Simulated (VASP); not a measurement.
# Cr (Im-3m) in VASP: settings compared

The runs below take Cr through single point, with PBE+D3(BJ)+U, revPBE, PBEsol.

Everything below comes from runs of VASP 6.6.1. Logs are shortened: lines on timing, memory, paths and dates and some standing lists are left out, and cuts for length are marked.

**1. The cell of the first run**

It takes space group Im-3m (No. 229, cubic). The conventional cell has a = 2.969 Å, b = 2.969 Å, c = 2.969 Å, α = 90.00°, β = 90.00°, γ = 90.00°. Within 3.4 Å of Cr (site symmetry m-3m) lie 14 Cr at 2.57 to 2.97 Å.

**2. Single point, PBE+D3(BJ)+U, non-collinear spin, typed start**

POSCAR

```
Cr
1.0
   -1.4844496776      1.4844496776      1.4844496776
    1.4844496776     -1.4844496776      1.4844496776
    1.4844496776      1.4844496776     -1.4844496776
Cr
1
Direct
    0.0000000000      0.0000000000      0.0000000000
```

INCAR.step1

```
SYSTEM = Cr
PREC     = Accurate       ! precision mode
ENCUT    = 400            ! plane-wave cutoff, eV
EDIFF    = 1E-6           ! SCF threshold, eV
ISMEAR   = 0              ! smearing method
SIGMA    = 0.1            ! smearing width, eV
LREAL    = .FALSE.        ! projectors in reciprocal space
LASPH    = .TRUE.         ! aspherical terms in the spheres
NELM     = 300            ! most SCF steps
ALGO     = Normal         ! electronic algorithm
ISIF     = 2              ! what is computed and relaxed
LWAVE    = .FALSE.        ! write WAVECAR
LCHARG   = .TRUE.         ! write CHGCAR
LNONCOLLINEAR= .TRUE.         ! non-collinear magnetism
MAGMOM   = 1.732 1.732 1.732 ! initial moments
LMAXMIX  = 4              ! l up to which the mixer works
LDAU     = .TRUE.         ! DFT+U
LDAUTYPE = 2            
LDAUL    = 2              ! shell
LDAUU    = 5              ! U, eV
LDAUJ    = 0            
LDAUPRINT= 1            
GGA      = PE             ! functional
IVDW     = 12             ! dispersion correction
NBANDS   = 23             ! bands
GGA_COMPAT= .FALSE.      
NEDOS    = 2001           ! points of the DOS
LORBIT   = 11             ! projections on sites
AMIX     = 0.1          
BMIX     = 1E-4         
AMIX_MAG = 0.4          
BMIX_MAG = 1E-4         
KPAR     = 4
```

KPOINTS.step1

```
regular mesh
0
G
  9 9 9
  0 0 0
```

INCAR.step2

```
SYSTEM = Cr
PREC     = Accurate       ! precision mode
ENCUT    = 400            ! plane-wave cutoff, eV
EDIFF    = 1E-6           ! SCF threshold, eV
ISMEAR   = -5             ! smearing method
SIGMA    = 0.1            ! smearing width, eV
LREAL    = .FALSE.        ! projectors in reciprocal space
LASPH    = .TRUE.         ! aspherical terms in the spheres
NELM     = 200            ! most SCF steps
ALGO     = Normal         ! electronic algorithm
ISIF     = 2              ! what is computed and relaxed
LWAVE    = .FALSE.        ! write WAVECAR
LCHARG   = .FALSE.        ! write CHGCAR
LNONCOLLINEAR= .TRUE.         ! non-collinear magnetism
MAGMOM   = 1.732 1.732 1.732 ! initial moments
LORBIT   = 11             ! projections on sites
LMAXMIX  = 4              ! l up to which the mixer works
LDAU     = .TRUE.         ! DFT+U
LDAUTYPE = 2            
LDAUL    = 2              ! shell
LDAUU    = 5              ! U, eV
LDAUJ    = 0            
LDAUPRINT= 1            
GGA      = PE             ! functional
IVDW     = 12             ! dispersion correction
NEDOS    = 1001           ! points of the DOS
ICHARG   = 11             ! starting density
GGA_COMPAT= .FALSE.      
KPAR     = 4
```

KPOINTS.step2

```
regular mesh
0
G
  14 14 14
  0 0 0
```

Potentials or basis: VASP PAW PBE potentials, release 64 (Cr_pv).

The run is started by

```sh
cat potpaw_PBE.64/Cr_pv/POTCAR > POTCAR
cp INCAR.step1 INCAR
cp KPOINTS.step1 KPOINTS
mpirun -np 4 vasp_ncl > vasp.out
cp INCAR.step2 INCAR
cp KPOINTS.step2 KPOINTS
mpirun -np 4 vasp_ncl > vasp.out
```

OUTCAR:

```text
SYSTEM = Cr
   PREC = Accurate
   ENCUT = 400
   EDIFF = 1E-6
   ISMEAR = -5
   LREAL = .FALSE.
   LASPH = .TRUE.
   NELM = 200
   ISIF = 2
   LNONCOLLINEAR = .TRUE.
   LORBIT = 11
   GGA = PE
   IVDW = 12
   ICHARG = 11
 IVDW          = 12

 ion  position               nearest neighbor table
   1  0.000  0.000  0.000-

  LATTYP: Found a body centered cubic cell.
 ALAT       =     2.9688993552

  Lattice vectors:

 A1 = (  -1.4844496776,   1.4844496776,   1.4844496776)
 A2 = (   1.4844496776,  -1.4844496776,   1.4844496776)
 A3 = (   1.4844496776,   1.4844496776,  -1.4844496776)

Analysis of symmetry for initial positions (statically):
=====================================================================
 Subroutine PRICEL returns:
 Original cell was already a primitive cell.

 Routine SETGRP: Setting up the symmetry group for a
 body centered cubic supercell.

 Subroutine GETGRP returns: Found 48 space group operations
 (whereof 48 operations were pure point group operations)
 out of a pool of 48 trial point group operations.

The static configuration has the point symmetry O_h .

Analysis of symmetry for dynamics (positions and initial velocities):
=====================================================================
 Subroutine PRICEL returns:
 Original cell was already a primitive cell.

 Routine SETGRP: Setting up the symmetry group for a
 body centered cubic supercell.

 Subroutine GETGRP returns: Found 48 space group operations
 (whereof 48 operations were pure point group operations)
 out of a pool of 48 trial point group operations.

The dynamic configuration has the point symmetry O_h .

Analysis of structural, dynamic, and magnetic symmetry:
=====================================================================
 Subroutine PRICEL returns:
 Original cell was already a primitive cell.

[... 188 lines left out ...]
  o =  0.0319  v =  0.2745 -0.1352  0.0000 -0.1351  0.0000 -0.3750  0.4892 -0.0000 -0.1200  0.0000      0.0000  0.2229 -0.0000 -0.2230  0.0000 -0.3750 -0.1199 -0.0000  0.4892 -0.0000
  o =  0.0955  v =  0.0000 -0.0000 -0.3250 -0.0000 -0.0019 -0.0000  0.0001  0.4466 -0.0000 -0.4414      0.0000  0.0000  0.0019 -0.0000 -0.3251 -0.0000 -0.0000  0.4414  0.0001  0.4467
  o =  0.0958  v =  0.0000 -0.0000 -0.3251 -0.0000  0.0012 -0.0000 -0.0000  0.4457  0.0000  0.4424      0.0000 -0.0000  0.0012  0.0000  0.3250 -0.0000  0.0000  0.4425 -0.0000 -0.4456
  o =  0.5886  v = -0.0000  0.0000  0.6280  0.0000  0.0003 -0.0000  0.0000  0.2300 -0.0000 -0.2298      0.0000 -0.0000 -0.0003  0.0000  0.6280 -0.0000 -0.0000  0.2297  0.0000  0.2299
  o =  0.8484  v =  0.0001 -0.0000 -0.6279 -0.0000  0.0117  0.0000  0.0000 -0.2341 -0.0000 -0.2255      0.0000 -0.0001  0.0117  0.0001  0.6279  0.0000 -0.0000 -0.2255  0.0000  0.2341
  o =  0.8603  v =  0.5146 -0.2564  0.0000 -0.2564 -0.0000  0.1883 -0.2560  0.0000  0.0683 -0.0000      0.0000  0.4430 -0.0000 -0.4430  0.0000  0.1884  0.0683  0.0000 -0.2560  0.0000
  o =  0.8603  v = -0.5127  0.2546 -0.0001  0.2546  0.0000 -0.1876 -0.0697 -0.0000  0.2561 -0.0000      0.0000  0.4451  0.0000 -0.4451  0.0001 -0.1877  0.2561 -0.0000 -0.0697  0.0000
  o =  0.8603  v = -0.5109 -0.5136  0.0000 -0.5136 -0.0000 -0.1870 -0.1878  0.0000 -0.1882  0.0000      0.0000 -0.0005  0.0000  0.0005 -0.0000 -0.1870 -0.1882 -0.0000 -0.1878 -0.0000

 number of electron      12.0000018 magnetization       2.2973515      2.2973515      2.2973515

 Free energy of the ion-electron system (eV)
  ---------------------------------------------------
  ext. energy  EPLUGINS =         0.00000000
  ---------------------------------------------------
  free energy    TOTEN  =        -4.35213564 eV

  energy without entropy =       -4.35213564  energy(sigma->0) =       -4.35213564

 E-fermi :  10.0119     XC(G=0): -12.6711

 val. band max:       10.0752672729   @ k =  -0.3571  -0.3571  -0.2143
 cond. band min:       9.9544783276   @ k =   0.3571   0.0000  -0.3571
 fundamental gap:     -0.1207889452
 Fermi energy:        10.0119303693

 k-point     1 :       0.0000    0.0000    0.0000
  band No.  band energies     occupation
      1     -33.1511      1.00000
      2     -33.1511      1.00000
      3     -33.1511      1.00000
      4     -29.4892      1.00000
      5     -29.4891      1.00000
      6     -29.4891      1.00000
[... 589 lines left out ...]
     21      26.2623      0.00000
     22      27.8955      0.00000

 [... further k-points ...]

------------------------ aborting loop because EDIFF is reached ----------------------------------------

 Edisp (eV)   -0.43472

 E8    (eV) :    -0.1928

  FORCE on cell =-STRESS in cart. coord.  units (eV):
  Direction    XX          YY          ZZ          XY          YZ          ZX
  --------------------------------------------------------------------------------------
  -------------------------------------------------------------------------------------
  Total       5.15631     5.15631     5.15631     0.00080     0.00080     0.00080
  in kB     631.38400   631.38400   631.38400     0.09830     0.09830     0.09830
  external pressure =      631.38 kB  Pullay stress =        0.00 kB

 VOLUME and BASIS-vectors are now :
 -----------------------------------------------------------------------------
  energy-cutoff  :      400.00
  volume of cell :       13.08
      direct lattice vectors                 reciprocal lattice vectors
    -1.484449678  1.484449678  1.484449678     0.000000000  0.336825160  0.336825160
     1.484449678 -1.484449678  1.484449678     0.336825160  0.000000000  0.336825160
     1.484449678  1.484449678 -1.484449678     0.336825160  0.336825160  0.000000000

 POSITION                                       TOTAL-FORCE (eV/Angst)
 -----------------------------------------------------------------------------------
      0.00000      0.00000      0.00000         0.000000      0.000000     -0.000000
 -----------------------------------------------------------------------------------
    total drift:                               -0.000000     -0.000000      0.000000

  FREE ENERGIE OF THE ION-ELECTRON SYSTEM (eV)
  ---------------------------------------------------
  free  energy   TOTEN  =        -4.7868568245 eV

  energy  without entropy=       -4.7868568245  energy(sigma->0) =       -4.78685682

 total charge

# of ion       s       p       d       tot
------------------------------------------
    1        0.394   6.282   4.289  10.965

 magnetization (x)

# of ion       s       p       d       tot
------------------------------------------
    1       -0.013   0.044   2.167   2.198

 magnetization (y)

# of ion       s       p       d       tot
------------------------------------------
    1       -0.013   0.044   2.167   2.198

 magnetization (z)

# of ion       s       p       d       tot
------------------------------------------
    1       -0.013   0.044   2.167   2.198
```

It took 65 s on 4 MPI ranks of Intel Xeon 6975P-C (Granite Rapids), shared host; peak memory 0.25 GiB.

Results:

| Property | Result |
| --- | --- |
| Net moment | 3.98 μB per cell |
| Valence electrons inside the program's atomic spheres | Cr 10.96 |
| Dispersion energy per atom | -0.435 eV |

Moments on the atoms (μB; x, y, z):
```
Cr  2.20 2.20 2.20
```

Caveat: three body term missing; an empty level that is flat over the whole mesh can mark a ghost state of the potentials, or a narrow d or f band; the U is typed as a test and isn't derived for this compound. The state reached can hang on the start; a lower one may exist.

**3. Single point, revPBE, collinear spin, ferromagnetic start**

POSCAR is that of step 2.

INCAR.step1

```
SYSTEM = Cr
PREC = Accurate ; ENCUT = 520
EDIFF = 1E-6 ; ISMEAR = -1
SIGMA = 0.05 ; LREAL = .FALSE.
LASPH = .TRUE. ; NELM = 200
ALGO = Normal ; ISIF = 2
LWAVE = .FALSE. ; LCHARG = .TRUE.
ISPIN = 2 ; MAGMOM = 3
LMAXMIX = 4 ; GGA = RE
NBANDS = 17 ; GGA_COMPAT = .FALSE.
NEDOS = 2001 ; LORBIT = 11
```

KPOINTS.step1

```
regular mesh
0
G
  7 7 7
  0 0 0
```

INCAR.step2

```
SYSTEM = Cr
PREC = Accurate ; ENCUT = 520
EDIFF = 1E-6 ; ISMEAR = -5
SIGMA = 0.05 ; LREAL = .FALSE.
LASPH = .TRUE. ; NELM = 200
ALGO = Normal ; ISIF = 2
LWAVE = .FALSE. ; LCHARG = .FALSE.
ISPIN = 2 ; MAGMOM = 3
LORBIT = 10 ; LMAXMIX = 4
GGA = RE ; NBANDS = 17
NEDOS = 2001 ; ICHARG = 11
GGA_COMPAT = .FALSE.
```

KPOINTS.step2

```
regular mesh
0
G
  11 11 11
  0 0 0
```

Potentials or basis: VASP PAW PBE potentials, release 64 (Cr_sv).

The run is started by

```sh
cat potpaw_PBE.64/Cr_sv/POTCAR > POTCAR
cp INCAR.step1 INCAR
cp KPOINTS.step1 KPOINTS
mpirun -np 1 vasp_std > vasp.out
cp INCAR.step2 INCAR
cp KPOINTS.step2 KPOINTS
mpirun -np 1 vasp_std > vasp.out
```

Run time: 32 s. Hardware: 1 thread of Intel Xeon Platinum 8259CL at 2.50GHz (Skylake/Cascade Lake), shared host; peak memory 0.14 GiB.

Results (log left out):

```yaml
Net_moment: 0.00 μB per cell
Valence_electrons_inside_the_program's_atomic_spheres: Cr 11.64
```

Levels at points of the mesh, in eV from the Fermi level:
Spin up:
```csv
k point,band 4,band 5,band 6,band 7,band 8,band 9,band 10,band 11
"(0.00, 0.00, 0.00)",-42.86,-7.46,-0.76,-0.76,-0.76,1.01,1.01,21.30
```
Spin down:
```tsv
k point	band 4	band 5	band 6	band 7	band 8	band 9	band 10	band 11
(0.00, 0.00, 0.00)	-42.86	-7.46	-0.76	-0.76	-0.76	1.01	1.01	21.30
```

Caveat: the k points lie up to 0.43 Å⁻¹ apart; the moments typed at the start vanished in this run; the PAW data sets were made with another functional, which shifts forces and pressure a little.

**4. Single point, PBEsol, collinear spin, ferromagnetic start**

POSCAR is that of step 3.

INCAR.step1

```
PREC     = Accurate       # precision mode
ENCUT    = 520            # plane-wave cutoff, eV
EDIFF    = 1E-6           # SCF threshold, eV
ISMEAR   = -1             # smearing method
SIGMA    = 0.05           # smearing width, eV
LREAL    = False          # projectors in reciprocal space
LASPH    = True           # aspherical terms in the spheres
NELM     = 200            # most SCF steps
ALGO     = Normal         # electronic algorithm
ISIF     = 2              # what is computed and relaxed
LWAVE    = False          # write WAVECAR
LCHARG   = True           # write CHGCAR
ISPIN    = 2              # spin polarisation
MAGMOM   = 3              # initial moments
LMAXMIX  = 4              # l up to which the mixer works
GGA      = PS             # functional
NBANDS   = 17             # bands
GGA_COMPAT= False        
NEDOS    = 2001           # points of the DOS
LORBIT   = 11             # projections on sites
```

KPOINTS.step1

```
regular mesh
0
Gamma
  7 7 7
```

INCAR.step2

```
PREC     = Accurate       # precision mode
ENCUT    = 520            # plane-wave cutoff, eV
EDIFF    = 1E-6           # SCF threshold, eV
ISMEAR   = -5             # smearing method
SIGMA    = 0.05           # smearing width, eV
LREAL    = False          # projectors in reciprocal space
LASPH    = True           # aspherical terms in the spheres
NELM     = 200            # most SCF steps
ALGO     = Normal         # electronic algorithm
ISIF     = 2              # what is computed and relaxed
LWAVE    = False          # write WAVECAR
LCHARG   = False          # write CHGCAR
ISPIN    = 2              # spin polarisation
MAGMOM   = 3              # initial moments
LORBIT   = 10             # projections on sites
LMAXMIX  = 4              # l up to which the mixer works
GGA      = PS             # functional
NEDOS    = 2001           # points of the DOS
ICHARG   = 11             # starting density
GGA_COMPAT= False
```

KPOINTS.step2

```
regular mesh
0
Gamma
  11 11 11
```

The run is started by

```sh
cat potpaw_PBE.64/Cr_sv/POTCAR > POTCAR
cp INCAR.step1 INCAR
cp KPOINTS.step1 KPOINTS
mpirun -np 1 vasp_std > vasp.out
cp INCAR.step2 INCAR
cp KPOINTS.step2 KPOINTS
mpirun -np 1 vasp_std > vasp.out
```

Wall time 39 s (1 thread of Intel Xeon Platinum 8259CL at 2.50GHz (Skylake/Cascade Lake), shared host); peak memory 0.14 GiB.

It converged, with:

| Property | Result |
| --- | --- |
| Net moment | 0.00 μB per cell |
| Valence electrons inside the program's atomic spheres | Cr 11.64 |

Levels at points of the mesh, in eV from the Fermi level:
Spin up:
| k point | band 4 | band 5 | band 6 | band 7 | band 8 | band 9 | band 10 | band 11 |
| --- | --- | --- | --- | --- | --- | --- | --- | --- |
| (0.00, 0.00, 0.00) | -42.66 | -7.47 | -0.76 | -0.76 | -0.76 | 0.97 | 0.97 | 21.31 |
Spin down:
```csv
k point,band 4,band 5,band 6,band 7,band 8,band 9,band 10,band 11
"(0.00, 0.00, 0.00)",-42.66,-7.47,-0.75,-0.75,-0.75,0.97,0.97,21.31
```

Caveat: the k points lie up to 0.43 Å⁻¹ apart; the moments typed at the start vanished in this run; the PAW data sets were made with another functional, which shifts forces and pressure a little.
